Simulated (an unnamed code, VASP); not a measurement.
# One calculation of SiC, two programs

```
CELL_PARAMETERS angstrom
3.07600 0.00000 0.00000
-1.53800 2.66389 0.00000
0.00000 0.00000 5.04800
ATOMIC_POSITIONS crystal
Si 0.33333 0.66667 0.00594
Si 0.66667 0.33333 0.49406
C 0.33333 0.66667 0.38364
C 0.66667 0.33333 0.88636
```

Alike in both runs: task single point; functional LDA; k mesh 12 × 12 × 6; occupations gaussian, width 0.05 eV; no spin polarisation.

```csv
,VASP,unnamed code
version,VASP 6.6.1,unnamed code
potentials or method,"VASP PAW LDA potentials, release 64 (Si, C)","scalar-relativistic, plane waves"
plane-wave cutoff (eV),600,820
valence electrons in the cell,16,16
```

VASP gave:

| Property | Result |
| --- | --- |
| gap on the k mesh at the Fermi level (eV) | 2.20 |
| pressure (GPa) | -3.6 |
| traceless stress, the component that is largest in VASP (GPa) | -2.63 |
| rms of the force components (eV/Å) | 0.554 |

Task: What did the unnamed code give for the same quantities?

Result: gap on the k mesh at the Fermi level (eV): 2.21; pressure (GPa): -3.9; traceless stress, the component that is largest in VASP (GPa): -2.57; rms of the force components (eV/Å): 0.552.

LDA's correlation is that of Perdew and Zunger in VASP and of Perdew and Wang (1992) in the unnamed code. Atom by atom the forces differ by 0.003 eV/Å (rms over components).

Cost of the runs:

- unnamed code: 44 s of wall time on 2 threads of an Intel Xeon Platinum 8259CL (Skylake/Cascade Lake), started by `dft run input.yaml --threads 2 --pin off --max-ram 5120MiB --backend cpu --events-out ev --progress --plain --runs-dir out`.

Each run was timed once on a host shared with other jobs, which can slow it. A time includes anything else that the run computed. The unnamed code was a development build. These times show the scale of the cost.
